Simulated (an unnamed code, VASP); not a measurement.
# Two plane-wave programs on EuS

```
Eu S
1.0
     0.00000    2.97850    2.97850
     2.97850    0.00000    2.97850
     2.97850    2.97850    0.00000
Eu S
1 1
Direct
  0.50000 0.50000 0.50000
  0.00000 0.00000 0.00000
```

Alike in both runs: task single point; functional PBE-based screened hybrid with a share of 0.4 of exact exchange and HFSCREEN = 0.20787; k mesh 4 × 4 × 4; occupations gaussian, width 0.05 eV; collinear spin.

```csv
,VASP,unnamed code
version,VASP 6.6.1,unnamed code
potentials or method,"VASP PAW PBE potentials, release 64 (Eu, S)","scalar-relativistic, plane waves, PAW"
plane-wave cutoff (eV),520,420
valence electrons in the cell,23,23
```

|  | VASP | unnamed code | unnamed code less VASP |
| --- | --- | --- | --- |
| gap on the k mesh at the Fermi level (eV) | 1.69 | 1.92 | +0.233 |
| least direct gap on the mesh (eV) | 2.03 | 2.30 | +0.269 |
| pressure (GPa) | 0.4 | 1.1 | +0.74 |
| net moment per atom (μB) | 3.50 | 3.50 | 0.000 |
| size of the moment on the site where the two differ most (μB) | 6.75 | 6.92 | +0.173 |

VASP's potentials were made for PBE, not for PBE-based screened hybrid. Site moments also hang on the region over which each program counts them. One of these differences is far larger than is usual between the two programs; its cause wasn't traced. The unnamed code's warnings: stability check not made, stress exchange threshold loose, stress scf threshold loose.

The k mesh is coarse, so the values compare programs but aren't converged. Spin-orbit coupling is off throughout.

Run times:

|  | VASP | unnamed code |
| --- | --- | --- |
| wall time | not given | 11 s |
| run on | 1 core | 4 threads |
| processor | Intel Xeon Platinum 8375C (Ice Lake) | Intel Xeon Platinum 8559C (Emerald Rapids) |
| launch command | `mpirun -np 1 vasp_std > vasp.out` | `dft run input.yaml --threads 4 --pin off --max-ram 6144MiB --backend cpu --events-out ev --progress --plain --runs-dir out` |

Each time is that of a single run on a host shared with other jobs, which can slow it. A time includes anything else that the run computed. The unnamed code was a development build. These times show the scale of the cost.
